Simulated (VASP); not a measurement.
# W (Fm-3m) in VASP: a series of runs

The runs below take W through single point, with PBEsol, r2SCAN, PBE.

All numbers are computed with VASP 6.6.1; they aren't measurements. Logs are shortened: lines on timing, memory, paths and dates and some standing lists are left out, and cuts for length are marked.

## (1) The cell of the first run

Symmetry: Fm-3m, No. 225, cubic system. The conventional cell has a = 4.037 Å, b = 4.037 Å, c = 4.037 Å, α = 90.00°, β = 90.00°, γ = 90.00°. W (site symmetry m-3m) has 12 W at 2.85 Å within 3.8 Å.

This isn't the form of W at room conditions, which is bcc.

## (2) Single point, PBEsol

Input file INCAR:

```
ALGO = Normal ; EDIFF = 1E-6
ENCUT = 520 ; GGA = PS
ISIF = 2 ; ISMEAR = 0
LASPH = T ; LCHARG = F
LREAL = F ; LWAVE = F
NBANDS = 13 ; NELM = 80
PREC = Accurate ; SIGMA = 0.1
```

Input file KPOINTS:

```
k-points
0
Gamma
  18 18 18
```

Input file POSCAR:

```
W
1.0
    0.0000000000      2.0185031151      2.0185031151
    2.0185031151      0.0000000000      2.0185031151
    2.0185031151      2.0185031151      0.0000000000
W
1
Direct
    0.0000000000      0.0000000000      0.0000000000
```

Potentials or basis: VASP PAW PBE potentials, release 64 (W_sv).

The run is started by

```console
cat potpaw_PBE.64/W_sv/POTCAR > POTCAR
mpirun -np 1 vasp_std > vasp.out
```

OUTCAR:

```text
EDIFF = 1E-6
   ENCUT = 520
   GGA = PS
   ISIF = 2
   ISMEAR = 0
   LASPH = T
   LREAL = F
   NELM = 80
   PREC = Accurate

 ion  position               nearest neighbor table
   1  0.000  0.000  0.000-

  LATTYP: Found a face centered cubic cell.
 ALAT       =     4.0370062302

  Lattice vectors:

 A1 = (   0.0000000000,   2.0185031151,   2.0185031151)
 A2 = (   2.0185031151,   0.0000000000,   2.0185031151)
 A3 = (   2.0185031151,   2.0185031151,   0.0000000000)

Analysis of symmetry for initial positions (statically):
=====================================================================
 Subroutine PRICEL returns:
 Original cell was already a primitive cell.

 Routine SETGRP: Setting up the symmetry group for a
 face centered cubic supercell.

 Subroutine GETGRP returns: Found 48 space group operations
 (whereof 48 operations were pure point group operations)
 out of a pool of 48 trial point group operations.

The static configuration has the point symmetry O_h .

Analysis of symmetry for dynamics (positions and initial velocities):
=====================================================================
 Subroutine PRICEL returns:
 Original cell was already a primitive cell.

 Routine SETGRP: Setting up the symmetry group for a
 face centered cubic supercell.

 Subroutine GETGRP returns: Found 48 space group operations
 (whereof 48 operations were pure point group operations)
 out of a pool of 48 trial point group operations.

The dynamic configuration has the point symmetry O_h .

 Subroutine INISYM returns: Found 48 space group operations
 (whereof 48 operations are pure point group operations),
 and found     1 'primitive' translations

----------------------------------------------------------------------------------------

                                     Primitive cell

  volume of cell :      16.4482

  direct lattice vectors                    reciprocal lattice vectors
     0.000000000  2.018503115  2.018503115    -0.247708312  0.247708312  0.247708312
     2.018503115  0.000000000  2.018503115     0.247708312 -0.247708312  0.247708312
     2.018503115  2.018503115  0.000000000     0.247708312  0.247708312 -0.247708312

  length of vectors
     2.854594481  2.854594481  2.854594481     0.429043382  0.429043382  0.429043382

  position of ions in fractional coordinates (direct lattice)
     0.000000000  0.000000000  0.000000000

  ion indices of the primitive-cell ions
   primitive index   ion index
                 1           1

----------------------------------------------------------------------------------------

 KPOINTS: k-points

Automatic generation of k-mesh.
[... 79 lines left out ...]
   EMIN   =  10.00;   EMAX   =-10.00  energy-range for DOS
   EFERMI =   0.00;   METHOD = LEGACY
   ISMEAR =     0;   SIGMA  =   0.10  broadening in eV -4-tet -1-fermi 0-gaus
   EFERMI_NEDOS =   21; number of points for ismear=-14 and -15
   IALGO  =     38    algorithm
   IMIX   =      4    mixing-type and parameters
     AMIX     =   0.40;   BMIX     =  1.00
     AMIX_MAG =   1.60;   BMIX_MAG =  1.00
  volume/ion in A,a.u.               =      16.45       111.00
  Fermi-wavevector in a.u.,A,eV,Ry     =   1.551475  2.931862 32.750235  2.407074
  Thomas-Fermi vector in A             =   2.655989
   LORBIT       =      0    0 simple, 1 ext, 2 COOP (PROOUT), +10 PAW based schemes
   GGA     = PS    functional components
   LHFCALC =     F    Hartree Fock is set to
   AEXX    =    0.0000 exact exchange contribution
   IVDW    =     0    specifies the selected vdW correction
   LEPSILON=     F    determine dielectric tensor
   LRPA    =     F    only Hartree local field effects (RPA)
 non-spin polarized calculation
 Gauss-broadening in eV      SIGMA  =   0.10
  energy-cutoff  :      520.00
  volume of cell :       16.45
 maximum number of plane-waves:       459
 NGX is ok and might be reduce to    24

 number of electron      14.0000002 magnetization

 Free energy of the ion-electron system (eV)
  ---------------------------------------------------
  ext. energy  EPLUGINS =         0.00000000
  ---------------------------------------------------
  free energy    TOTEN  =       -13.30278673 eV

  energy without entropy =      -13.29602831  energy(sigma->0) =      -13.29940752

 E-fermi :  10.2749     XC(G=0): -13.5441

 val. band max:       10.2727254762   @ k =  -0.1667   0.0556   0.0000
 cond. band min:      10.2824889537   @ k =  -0.2222   0.0556   0.0000
 fundamental gap:      0.0097634774
 Fermi energy:        10.2749097004

 k-point     1 :       0.0000    0.0000    0.0000
  band No.  band energies     occupation
      1     -63.3516      2.00000
      2     -26.9802      2.00000
      3     -26.9802      2.00000
      4     -26.9802      2.00000
      5       1.2935      2.00000
      6       9.7271      2.00000
      7       9.7271      2.00000
      8       9.7271      2.00000
      9      12.8327      0.00000
     10      12.8327      0.00000
     11      23.1126      0.00000
     12      28.2816      0.00000
     13      28.2816      0.00000
[... 354 lines left out ...]
  band No.  band energies     occupation
      1     -63.2999      2.00000
      2     -27.5416      2.00000
      3     -27.0917      2.00000
      4     -27.0410      2.00000
      5       3.5064      2.00000
      6       8.6391      2.00000
      7      10.1338      1.95402
      8      10.2825      0.91464
      9      12.3551      0.00000
     10      13.3819      0.00000
     11      23.7190      0.00000
     12      27.1231      0.00000
     13      31.3318      0.00000

 [... further k-points ...]

------------------------ aborting loop because EDIFF is reached ----------------------------------------

  FORCE on cell =-STRESS in cart. coord.  units (eV):
  Direction    XX          YY          ZZ          XY          YZ          ZX
  --------------------------------------------------------------------------------------
  -------------------------------------------------------------------------------------
  Total       -0.7903188     -0.7903188     -0.7903188      0.0000000     -0.0000000      0.0000000
  in kB      -76.9829635    -76.9829635    -76.9829635      0.0000000     -0.0000000      0.0000000
  external PRESSURE =     -76.9829635 kB  Pullay stress =       0.0000000 kB

 VOLUME and BASIS-vectors are now :
 -----------------------------------------------------------------------------
  energy-cutoff  :      520.00
  volume of cell :       16.45
      direct lattice vectors                 reciprocal lattice vectors
     0.000000000  2.018503115  2.018503115    -0.247708312  0.247708312  0.247708312
     2.018503115  0.000000000  2.018503115     0.247708312 -0.247708312  0.247708312
     2.018503115  2.018503115  0.000000000     0.247708312  0.247708312 -0.247708312

 POSITION                                       TOTAL-FORCE (eV/Angst)
 -----------------------------------------------------------------------------------
      0.00000      0.00000      0.00000         0.000000      0.000000      0.000000
 -----------------------------------------------------------------------------------
    total drift:                               -0.000000      0.000000     -0.000000

  FREE ENERGIE OF THE ION-ELECTRON SYSTEM (eV)
  ---------------------------------------------------
  free  energy   TOTEN  =       -13.3027867331 eV

  energy  without entropy=      -13.2960283144  energy(sigma->0) =      -13.29940752
```

Wall time 20 s (1 thread of Intel Xeon Platinum 8259CL at 2.50GHz (Skylake/Cascade Lake), shared host); peak memory 0.17 GiB.

Results:

| Property | Result |
| --- | --- |
| Free energy | -13.3028 eV |
| Pressure | -7.7 GPa |
| Band gap on the k mesh | zero (bands 7 and 8 overlap by 3.61 eV) |

Caveat: the cell stands under tension; the PAW data sets were made with another functional, which shifts forces and pressure a little; spin-orbit coupling is left out, which moves the levels of the heavy elements.

## (3) Single point, r2SCAN

POSCAR is that of step 2.

Input file INCAR.step1:

```
ALGO = Normal
EDIFF = 1E-4
ENCUT = 520
GGA = PE
ISMEAR = 0
LASPH = True
LCHARG = False
LREAL = False
LWAVE = True
NBANDS = 13
NELM = 100
PREC = Accurate
SIGMA = 0.1
```

Input file INCAR.step2:

```
ALGO = Normal
EDIFF = 1E-6
ENCUT = 520
ISIF = 2
ISMEAR = 0
ISTART = 1
LASPH = True
LCHARG = False
LMIXTAU = True
LREAL = False
LWAVE = False
METAGGA = R2SCAN
NBANDS = 13
NELM = 100
PREC = Accurate
SIGMA = 0.1
```

KPOINTS is that of step 2.

Potentials or basis: VASP PAW PBE potentials, release 64 (W_sv).

The run is started by

```console
cat potpaw_PBE.64/W_sv/POTCAR > POTCAR
cp INCAR.step1 INCAR
mpirun -np 1 vasp_std > vasp.out
cp INCAR.step2 INCAR
mpirun -np 1 vasp_std > vasp.out
```

It took 92 s on 1 thread of Intel Xeon Platinum 8259CL at 2.50GHz (Skylake/Cascade Lake), shared host; peak memory 0.17 GiB.

The run converged. Its results:

```yaml
Free_energy: -50.7987 eV
Pressure: -3.4 GPa
Band_gap_on_the_k_mesh: zero (bands 7 and 8 overlap by 3.58 eV)
```

Levels at points of the mesh, in eV from the Fermi level:
```csv
k point,band 4,band 5,band 6,band 7,band 8,band 9,band 10,band 11
"(0.00, 0.00, 0.00)",-38.56,-9.47,-0.59,-0.59,-0.59,2.79,2.79,13.36
"(0.50, 0.00, 0.00)",-38.72,-5.89,-0.74,-0.74,0.44,5.25,5.25,10.78
"(0.50, 0.50, 0.00)",-39.00,-5.71,-4.77,2.99,5.29,5.93,5.93,12.28
```

Caveat: the cell stands under tension; the PAW data sets were made with another functional, which shifts forces and pressure a little; spin-orbit coupling is left out, which moves the levels of the heavy elements.

## (4) Single point, PBE, non-collinear spin, zero start, spin-orbit coupling

Input file INCAR:

```
PREC = Accurate
ENCUT = 520
EDIFF = 1E-7
ISMEAR = 0
SIGMA = 0.1
LREAL = F
LASPH = T
NELM = 150
ALGO = Normal
ISIF = 2
LWAVE = F
LCHARG = F
MAGMOM = 0 0 0
LORBIT = 11
LSORBIT = T
GGA_COMPAT = F
LORBMOM = T
LMAXMIX = 4
GGA = PE
NBANDS = 25
```

Input file KPOINTS:

```
Automatic mesh
0
Gamma
  18 18 18
```

POSCAR is that of step 3.

Potentials or basis: VASP PAW PBE potentials, release 64 (W_sv).

The run is started by

```console
cat potpaw_PBE.64/W_sv/POTCAR > POTCAR
mpirun -np 1 vasp_ncl > vasp.out
```

OUTCAR:

```text
PREC = Accurate
   ENCUT = 520
   EDIFF = 1E-7
   ISMEAR = 0
   LREAL = F
   LASPH = T
   NELM = 150
   ISIF = 2
   LORBIT = 11
   LSORBIT = T
   GGA = PE

 ion  position               nearest neighbor table
   1  0.000  0.000  0.000-

  LATTYP: Found a face centered cubic cell.
 ALAT       =     4.0370062302

  Lattice vectors:

 A1 = (   0.0000000000,   2.0185031151,   2.0185031151)
 A2 = (   2.0185031151,   0.0000000000,   2.0185031151)
 A3 = (   2.0185031151,   2.0185031151,   0.0000000000)

Analysis of symmetry for initial positions (statically):
=====================================================================
 Subroutine PRICEL returns:
 Original cell was already a primitive cell.

 Routine SETGRP: Setting up the symmetry group for a
 face centered cubic supercell.

 Subroutine GETGRP returns: Found 48 space group operations
 (whereof 48 operations were pure point group operations)
 out of a pool of 48 trial point group operations.

The static configuration has the point symmetry O_h .

Analysis of symmetry for dynamics (positions and initial velocities):
=====================================================================
 Subroutine PRICEL returns:
 Original cell was already a primitive cell.

 Routine SETGRP: Setting up the symmetry group for a
 face centered cubic supercell.

 Subroutine GETGRP returns: Found 48 space group operations
 (whereof 48 operations were pure point group operations)
 out of a pool of 48 trial point group operations.

The dynamic configuration has the point symmetry O_h .

Analysis of structural, dynamic, and magnetic symmetry:
=====================================================================
 Subroutine PRICEL returns:
[... 845 lines left out ...]
  -------------------------------------------------------------------------------------
  Total        0.1694765      0.1694765      0.1694765     -0.0000000      0.0000000     -0.0000000
  in kB       16.5082743     16.5082743     16.5082743     -0.0000000      0.0000000     -0.0000000
  external PRESSURE =      16.5082743 kB  Pullay stress =       0.0000000 kB

 VOLUME and BASIS-vectors are now :
 -----------------------------------------------------------------------------
  energy-cutoff  :      520.00
  volume of cell :       16.45
      direct lattice vectors                 reciprocal lattice vectors
     0.000000000  2.018503115  2.018503115    -0.247708312  0.247708312  0.247708312
     2.018503115  0.000000000  2.018503115     0.247708312 -0.247708312  0.247708312
     2.018503115  2.018503115  0.000000000     0.247708312  0.247708312 -0.247708312

 POSITION                                       TOTAL-FORCE (eV/Angst)
 -----------------------------------------------------------------------------------
      0.00000      0.00000      0.00000         0.000000      0.000000      0.000000
 -----------------------------------------------------------------------------------
    total drift:                                0.000000      0.000000     -0.000000

  FREE ENERGIE OF THE ION-ELECTRON SYSTEM (eV)
  ---------------------------------------------------
  free  energy   TOTEN  =       -13.3418574738 eV

  energy  without entropy=      -13.3365641831  energy(sigma->0) =      -13.33921083

 orbital moment (x)

 # of ion     p       d       tot
 ----------------------------------------
  1         0.000   0.000   0.000
 ----------------------------------------
            0.000   0.000   0.000

 orbital moment (y)

 # of ion     p       d       tot
 ----------------------------------------
  1        -0.000   0.000   0.000
 ----------------------------------------
           -0.000   0.000   0.000

 orbital moment (z)

 # of ion     p       d       tot
 ----------------------------------------
  1         0.000   0.000   0.000
 ----------------------------------------
            0.000   0.000   0.000

 Spin-Orbit-Coupling matrix elements

 Ion:    1  E_soc:     -1.7131880
 l=   1
     0.0000000    -0.2304468    -0.2304468
    -0.2304468     0.0000000    -0.2304468
    -0.2304468    -0.2304468     0.0000000
 l=   2
     0.0000000    -0.0130153     0.0000000    -0.0130153    -0.0420693
    -0.0130153     0.0000000    -0.0315520    -0.0130153    -0.0105173
     0.0000000    -0.0315520     0.0000000    -0.0315520     0.0000000
    -0.0130153    -0.0130153    -0.0315520     0.0000000    -0.0105173
    -0.0420693    -0.0105173     0.0000000    -0.0105173     0.0000000
 l=   3
     0.0000000     0.0000000     0.0000000     0.0000000     0.0000000     0.0000000     0.0000000
     0.0000000     0.0000000     0.0000000     0.0000000     0.0000000     0.0000000     0.0000000
     0.0000000     0.0000000     0.0000000     0.0000000     0.0000000     0.0000000     0.0000000
     0.0000000     0.0000000     0.0000000     0.0000000     0.0000000     0.0000000     0.0000000
     0.0000000     0.0000000     0.0000000     0.0000000     0.0000000     0.0000000     0.0000000
     0.0000000     0.0000000     0.0000000     0.0000000     0.0000000     0.0000000     0.0000000
     0.0000000     0.0000000     0.0000000     0.0000000     0.0000000     0.0000000     0.0000000

 total charge

# of ion       s       p       d       tot
------------------------------------------
    1        2.406   6.314   3.318  12.038

 magnetization (x)

# of ion       s       p       d       tot
------------------------------------------
    1        0.000   0.000   0.000   0.000

 magnetization (y)

# of ion       s       p       d       tot
------------------------------------------
    1        0.000  -0.000   0.000   0.000

 magnetization (z)

# of ion       s       p       d       tot
------------------------------------------
    1        0.000   0.000   0.000   0.000
```

stdout:

```text
POSCAR found type information on POSCAR W
 POSCAR found :  1 types and       1 ions
 scaLAPACK will be used
 LDA part: xc-table for (Slater+PW92), standard interpolation
 POSCAR, INCAR and KPOINTS ok, starting setup
 FFT: planning ... GRIDC
 FFT: planning ... GRID_SOFT
 FFT: planning ... GRID
 WAVECAR not read
 entering main loop
```

It took 2 min on 1 thread of Intel Xeon Platinum 8259CL at 2.50GHz (Skylake/Cascade Lake), shared host; peak memory 0.27 GiB.

Results:

| Property | Result |
| --- | --- |
| Free energy | -13.3419 eV |
| Pressure | 1.7 GPa |
| Net moment | 0.00 μB per cell |
| Valence electrons inside the program's atomic spheres | W 12.04 |

Moments on the atoms (μB; x, y, z):
```
W   0.00 0.00 0.00
```

## (5) The runs side by side

| level | spin | gap on the mesh (eV) | pressure (GPa) |
| --- | --- | --- | --- |
| PBEsol | off | none | -7.7 |
| r2SCAN | off | none | -3.4 |
| PBE | non-collinear, zero start, SOC | - | 1.7 |

Alike in all rows: task single point; potentials or basis VASP PAW PBE potentials, release 64 (W_sv); cell as given; k mesh 18 × 18 × 18; cutoff (eV) 520; smearing gaussian 0.1 eV.

The pressure there spans -7.7 GPa (PBEsol) to 1.7 GPa (PBE); a positive pressure means that this level wants a larger cell, a negative one a smaller.

Caveats: the cell stands under tension (at least some runs); the PAW data sets were made with another functional, which shifts forces and pressure a little (at least some runs); spin-orbit coupling is left out, which moves the levels of the heavy elements (at least some runs).

Absolute energies hang on the potentials; compare differences alone.
